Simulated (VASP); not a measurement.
# Al2O3 (P1) in VASP: single point with r2SCAN

Aim: the single point of Al2O3 with r2SCAN.

All numbers are computed with VASP 6.6.1; they aren't measurements. Logs are shortened: lines on timing, memory, paths and dates and some standing lists are left out, and cuts for length are marked.

### 1 The cell of the first run

The typed cell holds 10 atoms: a = 5.130 Å, b = 5.130 Å, c = 5.130 Å, α = 55.28°, β = 55.28°, γ = 55.28°.

### 2 Single point, r2SCAN

Input file POSCAR:

```
Al2O3
1.0
    2.3795714516      1.3738462181      4.3316358130
   -2.3795714516      1.3738462181      4.3316358130
    0.0000000000     -2.7476924363      4.3316358130
Al O
4 6
Direct
    0.8519165699      0.8519165699      0.8519165699
    0.6480834301      0.6480834301      0.6480834301
    0.1480834301      0.1480834301      0.1480834301
    0.3519165699      0.3519165699      0.3519165699
    0.0780014773      0.3739488800      0.8438403175
    0.7716159789     -0.0132801232      0.5374548191
    0.4652304805      0.6803343784      0.1502258159
    0.9652304805      0.4867198768      0.3438403175
    0.2716159789      0.8739488800      0.6502258159
    0.5780014773      0.1803343784      1.0374548191
```

Input file INCAR.step1:

```
PREC = Accurate
ENCUT = 660
ISMEAR = 0
SIGMA = 0.05
LREAL = False
LASPH = True
NELM = 120
NBANDS = 35
GGA = PE
ALGO = Normal
EDIFF = 1E-5
LWAVE = True
LCHARG = False
GGA_COMPAT = False
```

Input file INCAR.step2:

```
PREC = Accurate
ENCUT = 660
EDIFF = 1E-6
ISMEAR = 0
SIGMA = 0.05
LREAL = False
LASPH = True
NELM = 120
ALGO = Normal
ISIF = 2
LWAVE = False
LCHARG = False
METAGGA = R2SCAN
LMIXTAU = True
NBANDS = 35
ISTART = 1
GGA_COMPAT = False
```

Input file KPOINTS:

```
Automatic mesh
0
Gamma
  6 6 6
```

Potentials or basis: VASP PAW PBE potentials, release 64 (Al, O).

Command:

```bash
$ cat potpaw_PBE.64/Al/POTCAR potpaw_PBE.64/O/POTCAR > POTCAR
$ cp INCAR.step1 INCAR
$ mpirun -np 1 vasp_std > vasp.out
$ cp INCAR.step2 INCAR
$ mpirun -np 1 vasp_std > vasp.out
```

OUTCAR:

```text
PREC = Accurate
   ENCUT = 660
   EDIFF = 1E-6
   ISMEAR = 0
   LREAL = False
   LASPH = True
   NELM = 120
   ISIF = 2
   METAGGA = R2SCAN
   ISTART = 1

 ion  position               nearest neighbor table
   1  0.852  0.852  0.852-   6 1.55  10 1.82   9 1.82   7 2.01   5 2.04   8 2.29   2 2.65   3 2.79
                             3 2.79   3 2.79   2 3.22   2 3.22   2 3.22
   2  0.648  0.648  0.648-   9 1.59   8 1.68   6 1.86  10 2.14   7 2.26   5 2.29   1 2.65   4 2.79
                             4 2.79   4 2.79   1 3.22   1 3.22   1 3.22
   3  0.148  0.148  0.148-   5 1.42   6 1.99   7 1.99   8 1.99  10 2.02   9 2.39   4 2.65   1 2.79
                             1 2.79   1 2.79   4 3.22   4 3.22   4 3.22
   4  0.352  0.352  0.352-   7 1.64   8 1.71  10 1.74   5 2.11   9 2.16   6 2.18   3 2.65   2 2.79
                             2 2.79   2 2.79   3 3.22   3 3.22   3 3.22
   5  0.078  0.374  0.844-   3 1.42   1 2.04   4 2.11   2 2.29
   6  0.772  0.987  0.537-   1 1.55   2 1.86   3 1.99   4 2.18
   7  0.465  0.680  0.150-   4 1.64   3 1.99   1 2.01   2 2.26
   8  0.965  0.487  0.344-   2 1.68   4 1.71   3 1.99   1 2.29
   9  0.272  0.874  0.650-   2 1.59   1 1.82   4 2.16   3 2.39
  10  0.578  0.180  0.037-   4 1.74   1 1.82   3 2.02   2 2.14

  LATTYP: Found a trigonal (rhomboedric) cell.
 ALAT       =     5.1296084198
 COS(alpha) =     0.5696130757

  Lattice vectors:

 A1 = (   2.3795714516,   1.3738462181,   4.3316358130)
 A2 = (  -2.3795714516,   1.3738462181,   4.3316358130)
 A3 = (   0.0000000000,  -2.7476924363,   4.3316358130)

Analysis of symmetry for initial positions (statically):
=====================================================================
 Subroutine PRICEL returns:
 Original cell was already a primitive cell.

 Routine SETGRP: Setting up the symmetry group for a
 trigonal (rhombohedral) supercell.

 Subroutine GETGRP returns: Found  1 space group operations
 (whereof  1 operations were pure point group operations)
 out of a pool of 12 trial point group operations.

The static configuration has the point symmetry C_1 .

Analysis of symmetry for dynamics (positions and initial velocities):
=====================================================================
 Subroutine PRICEL returns:
 Original cell was already a primitive cell.

 Routine SETGRP: Setting up the symmetry group for a
 trigonal (rhombohedral) supercell.

 Subroutine GETGRP returns: Found  1 space group operations
 (whereof  1 operations were pure point group operations)
 out of a pool of 12 trial point group operations.

The dynamic configuration has the point symmetry C_1 .

 Subroutine INISYM returns: Found  1 space group operations
 (whereof  1 operations are pure point group operations),
 and found     1 'primitive' translations

----------------------------------------------------------------------------------------

                                     Primitive cell

  volume of cell :      84.9650

  direct lattice vectors                    reciprocal lattice vectors
     2.379571452  1.373846218  4.331635813     0.210121869  0.121313917  0.076953222
    -2.379571452  1.373846218  4.331635813    -0.210121869  0.121313917  0.076953222
     0.000000000 -2.747692436  4.331635813     0.000000000 -0.242627835  0.076953222

  length of vectors
     5.129608420  5.129608420  5.129608420     0.254538926  0.254538926  0.254538926

  position of ions in fractional coordinates (direct lattice)
     0.851916570  0.851916570  0.851916570
     0.648083430  0.648083430  0.648083430
     0.148083430  0.148083430  0.148083430
     0.351916570  0.351916570  0.351916570
     0.078001477  0.373948880  0.843840318
     0.771615979  0.986719877  0.537454819
     0.465230480  0.680334378  0.150225816
     0.965230480  0.486719877  0.343840318
     0.271615979  0.873948880  0.650225816
     0.578001477  0.180334378  0.037454819

  ion indices of the primitive-cell ions
   primitive index   ion index
                 1           1
                 2           2
                 3           3
                 4           4
                 5           5
                 6           6
                 7           7
                 8           8
                 9           9
                10          10

----------------------------------------------------------------------------------------

 KPOINTS: Automatic mesh

Automatic generation of k-mesh.
 Grid dimensions read from file:
 generate k-points for:    6    6    6

 Generating k-lattice:

  Cartesian coordinates                     Fractional coordinates (reciprocal lattice)
     0.035020311  0.020218986  0.012825537     0.166666667  0.000000000  0.000000000
    -0.035020311  0.020218986  0.012825537     0.000000000  0.166666667  0.000000000
     0.000000000 -0.040437972  0.012825537    -0.000000000 -0.000000000  0.166666667

  Length of vectors
     0.042423154  0.042423154  0.042423154

  Shift w.r.t. Gamma in fractional coordinates (k-lattice)
     0.000000000  0.000000000  0.000000000

 Subroutine IBZKPT returns following result:
 ===========================================

 Found    112 irreducible k-points:

 Following reciprocal coordinates:
            Coordinates               Weight
  0.000000  0.000000  0.000000      1.000000
  0.166667 -0.000000  0.000000      2.000000
 -0.000000  0.166667  0.000000      2.000000
  0.000000  0.000000  0.166667      2.000000
  0.333333  0.000000  0.000000      2.000000
  0.000000  0.333333  0.000000      2.000000
[... 16 lines left out ...]
 -0.166667  0.500000  0.000000      2.000000
  0.166667  0.000000  0.500000      2.000000
 [... further k-points ...]
   k-points           NKPTS =    112   k-points in BZ     NKDIM =    112   number of bands    NBANDS=     35
   number of dos      NEDOS =    301   number of ions     NIONS =     10
   total plane-waves  NPLWV = 110592
   dimension x,y,z NGX =    48 NGY =   48 NGZ =   48
   dimension x,y,z NGXF=    96 NGYF=   96 NGZF=   96
   ions per type =               4   6
   NGX,Y,Z   is equivalent  to a cutoff of  15.56, 15.56, 15.56 a.u.
   NGXF,Y,Z  is equivalent  to a cutoff of  31.11, 31.11, 31.11 a.u.
 SYSTEM =  unknown system
   PREC   = accura    normal or accurate (medium, high low for compatibility)
   ISTART =      1    job   : 0-new  1-cont  2-samecut
   ICHARG =      0    charge: 1-file 2-atom 10-const
   ISPIN  =      1    spin polarized calculation?
   LNONCOLLINEAR =      F non collinear calculations
   LSORBIT =      F    spin-orbit coupling
   LASPH  =      T    aspherical Exc in radial PAW
   ENCUT  =  660.0 eV  48.51 Ry    6.96 a.u.  10.75 10.75 10.75*2*pi/ulx,y,z
   NELM   =    120;   NELMIN=  2; NELMDL=  0     # of ELM steps
   EDIFF  = 0.1E-05   stopping-criterion for ELM
   LREAL  =      F    real-space projection
   EDIFFG = 0.1E-04   stopping-criterion for IOM
   NSW    =      0    number of steps for IOM
   IBRION =     -1    ionic relax: 0-MD 1-quasi-New 2-CG
   NFREE  =      0    steps in history (QN), initial steepest desc. (CG)
   ISIF   =      2    stress and relaxation
   ISYM   =      2    0-nonsym 1-usesym 2-fastsym
   POTIM  = 0.5000    time-step for ionic-motion
   TEBEG  =    0.0;   TEEND  =   0.0 temperature during run
   PSTRESS=    0.0 pullay stress
   NELECT =      48.0000    total number of electrons
   NUPDOWN=      -1.0000    fix difference up-down
   EMIN   =  10.00;   EMAX   =-10.00  energy-range for DOS
   EFERMI =   0.00;   METHOD = LEGACY
   ISMEAR =     0;   SIGMA  =   0.05  broadening in eV -4-tet -1-fermi 0-gaus
   EFERMI_NEDOS =   21; number of points for ismear=-14 and -15
   IALGO  =     38    algorithm
   IMIX   =      4    mixing-type and parameters
     AMIX     =   0.40;   BMIX     =  1.00
     AMIX_MAG =   1.60;   BMIX_MAG =  1.00
  volume/ion in A,a.u.               =       8.50        57.34
  Fermi-wavevector in a.u.,A,eV,Ry     =   1.353345  2.557451 24.919655  1.831543
  Thomas-Fermi vector in A             =   2.480608
   LORBIT       =      0    0 simple, 1 ext, 2 COOP (PROOUT), +10 PAW based schemes
   METAGGA = R2SCAN    functional components
   LHFCALC =     F    Hartree Fock is set to
   AEXX    =    0.0000 exact exchange contribution
   IVDW    =     0    specifies the selected vdW correction
   LEPSILON=     F    determine dielectric tensor
   LRPA    =     F    only Hartree local field effects (RPA)
 non-spin polarized calculation
 Gauss-broadening in eV      SIGMA  =   0.05
  energy-cutoff  :      660.00
  volume of cell :       84.96
 maximum number of plane-waves:      3290
 NGX is ok and might be reduce to    48
   NGX = 21   NGY = 21   NGZ = 21

 number of electron      48.0000001 magnetization

 Free energy of the ion-electron system (eV)
  ---------------------------------------------------
  ext. energy  EPLUGINS =         0.00000000
  ---------------------------------------------------
  free energy    TOTEN  =       -89.97793971 eV

  energy without entropy =      -89.97793971  energy(sigma->0) =      -89.97793971

 E-fermi :   6.1762     XC(G=0): -12.1580

 val. band max:        5.9524534267   @ k =  -0.1667   0.1667   0.0000
 cond. band min:      12.4202458861   @ k =   0.0000   0.0000   0.0000
 fundamental gap:      6.4677924594
 Fermi energy:         6.1762269705

 k-point     1 :       0.0000    0.0000    0.0000
  band No.  band energies     occupation
      1     -14.6816      2.00000
      2     -12.8142      2.00000
      3     -12.2387      2.00000
      4     -12.1053      2.00000
      5     -11.6637      2.00000
      6     -11.6058      2.00000
[... 27 lines left out ...]
     34      19.8837      0.00000
     35      20.6162      0.00000

 k-point     2 :       0.1667   -0.0000    0.0000
  band No.  band energies     occupation
      1     -14.5494      2.00000
      2     -12.8545      2.00000
      3     -12.3174      2.00000
      4     -12.1264      2.00000
      5     -11.7644      2.00000
      6     -11.5931      2.00000
[... 27 lines left out ...]
     34      19.7726      0.00000
     35      20.4140      0.00000

 k-point     3 :      -0.0000    0.1667    0.0000
  band No.  band energies     occupation
      1     -14.5488      2.00000
      2     -12.8737      2.00000
      3     -12.2788      2.00000
      4     -12.1308      2.00000
      5     -11.7527      2.00000
      6     -11.6207      2.00000
[... 27 lines left out ...]
     34      20.0440      0.00000
     35      20.3812      0.00000

 k-point     4 :       0.0000    0.0000    0.1667
  band No.  band energies     occupation
      1     -14.5492      2.00000
      2     -12.8591      2.00000
      3     -12.3152      2.00000
      4     -12.1356      2.00000
      5     -11.7134      2.00000
      6     -11.6315      2.00000
[... 27 lines left out ...]
     34      19.8369      0.00000
     35      20.3981      0.00000

 k-point     5 :       0.3333    0.0000    0.0000
  band No.  band energies     occupation
      1     -14.1849      2.00000
      2     -13.0849      2.00000
      3     -12.4526      2.00000
      4     -12.1736      2.00000
      5     -11.8744      2.00000
      6     -11.6269      2.00000
[... 638 lines left out ...]
 k-point    22 :       0.0000    0.5000    0.1667
  band No.  band energies     occupation
      1     -13.7769      2.00000
      2     -13.4081      2.00000
      3     -12.4518      2.00000
      4     -12.2153      2.00000
      5     -11.9992      2.00000
      6     -11.6837      2.00000
[... 27 lines left out ...]
     34      20.0241      0.00000
     35      20.2870      0.00000

 k-point    23 :      -0.1667    0.5000    0.0000
  band No.  band energies     occupation
      1     -13.7835      2.00000
      2     -13.4044      2.00000
      3     -12.4161      2.00000
      4     -12.1934      2.00000
      5     -12.0784      2.00000
      6     -11.6597      2.00000
[... 27 lines left out ...]
     34      20.0683      0.00000
     35      20.3938      0.00000

 k-point    24 :       0.1667    0.0000    0.5000
  band No.  band energies     occupation
      1     -13.8076      2.00000
      2     -13.3234      2.00000
      3     -12.5650      2.00000
      4     -12.2642      2.00000
      5     -11.9235      2.00000
      6     -11.6444      2.00000
[... 27 lines left out ...]
     34      19.8881      0.00000
     35      20.1756      0.00000

 [... further k-points ...]
[... 5 lines left out ...]
  --------------------------------------------------------------------------------------
  -------------------------------------------------------------------------------------
  Total       17.1326793     20.2995409     18.2448420     -8.5753175    -12.7484036     10.9701938
  in kB      323.0693891    382.7866109    344.0413408   -161.7039895   -240.3954972    206.8639543
  external PRESSURE =     349.9657803 kB  Pullay stress =       0.0000000 kB

 VOLUME and BASIS-vectors are now :
 -----------------------------------------------------------------------------
  energy-cutoff  :      660.00
  volume of cell :       84.96
      direct lattice vectors                 reciprocal lattice vectors
     2.379571452  1.373846218  4.331635813     0.210121869  0.121313917  0.076953222
    -2.379571452  1.373846218  4.331635813    -0.210121869  0.121313917  0.076953222
     0.000000000 -2.747692436  4.331635813     0.000000000 -0.242627835  0.076953222

 POSITION                                       TOTAL-FORCE (eV/Angst)
 -----------------------------------------------------------------------------------
      0.00000     -0.00000     11.07058         3.832267     -5.781690      5.862603
      0.00000     -0.00000      8.42178         3.743725     -2.304931      2.987828
      0.00000     -0.00000      1.92433         9.381100    -13.497062      7.718847
      0.00000     -0.00000      4.57312         2.476126     -4.419310      1.375663
     -0.70423     -1.69770      5.61289        -8.351016     13.308782     -7.820183
     -0.51186      0.93892      9.94453        -3.189928      6.161604     -5.591026
     -0.51186      1.16106      5.61289        -2.386840      3.269211      2.046033
      1.13865      1.04999      7.77871        -0.472475      1.793578     -2.863949
     -1.43329     -0.21279      7.77871        -4.800653     -0.463962     -2.216664
      0.94628      0.93892      3.44708        -0.232305      1.933781     -1.499151
 -----------------------------------------------------------------------------------
    total drift:                               -0.000329      0.000407      0.000782

  FREE ENERGIE OF THE ION-ELECTRON SYSTEM (eV)
  ---------------------------------------------------
  free  energy   TOTEN  =       -89.9779397136 eV

  energy  without entropy=      -89.9779397136  energy(sigma->0) =      -89.97793971
```

It took 27 min on 1 thread of Intel Xeon Platinum 8559C (Emerald Rapids), shared host; peak memory 0.55 GiB.

What came out:

- Free energy: -89.9779 eV
- Pressure: 35.0 GPa
- Largest force: 18.159 eV/Å
- Band gap on the k mesh: 6.47 eV, indirect (least direct gap 6.48 eV)

Forces in eV/Å, atoms in the order of the input:
```
Al    3.832  -5.782   5.863
Al    3.744  -2.305   2.988
Al    9.381 -13.497   7.719
Al    2.476  -4.419   1.376
O    -8.351  13.309  -7.820
O    -3.190   6.162  -5.591
O    -2.387   3.269   2.046
O    -0.472   1.794  -2.864
O    -4.801  -0.464  -2.217
O    -0.232   1.934  -1.499
```

Stress tensor (GPa, compression positive):
```
 32.31 -16.17  20.69
-16.17  38.28 -24.04
 20.69 -24.04  34.40
```

Levels at points of the mesh, in eV from the valence-band top:
| k point | band 20 | band 21 | band 22 | band 23 | band 24 | band 25 | band 26 | band 27 | band 28 | band 29 |
| --- | --- | --- | --- | --- | --- | --- | --- | --- | --- | --- |
| (0.00, 0.00, 0.00) | -1.02 | -0.76 | -0.37 | -0.25 | -0.01 | 6.47 | 9.46 | 10.38 | 11.58 | 12.18 |
| (0.50, 0.00, 0.00) | -1.31 | -1.24 | -0.96 | -0.68 | -0.09 | 9.34 | 9.46 | 9.83 | 10.63 | 11.91 |
| (0.00, 0.50, 0.00) | -1.61 | -1.27 | -1.22 | -0.65 | -0.14 | 9.31 | 9.66 | 9.76 | 10.06 | 11.93 |
| (0.00, 0.00, 0.50) | -1.45 | -1.23 | -1.05 | -0.62 | -0.40 | 9.25 | 9.50 | 9.89 | 10.02 | 11.77 |
| (0.50, 0.50, 0.00) | -1.52 | -1.36 | -1.26 | -0.92 | -0.17 | 9.75 | 9.97 | 10.17 | 10.69 | 11.10 |
| (0.50, 0.00, 0.50) | -1.60 | -1.21 | -1.10 | -0.88 | -0.40 | 9.63 | 9.63 | 10.01 | 11.01 | 11.30 |
| (0.00, 0.50, 0.50) | -1.52 | -1.37 | -1.15 | -0.67 | -0.51 | 9.76 | 10.08 | 10.23 | 10.80 | 10.89 |
| (0.50, 0.50, 0.50) | -2.06 | -0.95 | -0.84 | -0.48 | -0.25 | 8.99 | 9.00 | 10.75 | 10.86 | 12.02 |

Caveat: the cell differs from its parent crystal (all O atoms moved +0.438 Å, as atom 5 towards its neighbour atom 3 (Al) at 1.856 Å); the PAW data sets were made with another functional, which shifts forces and pressure a little. A k mesh can miss the band edges.
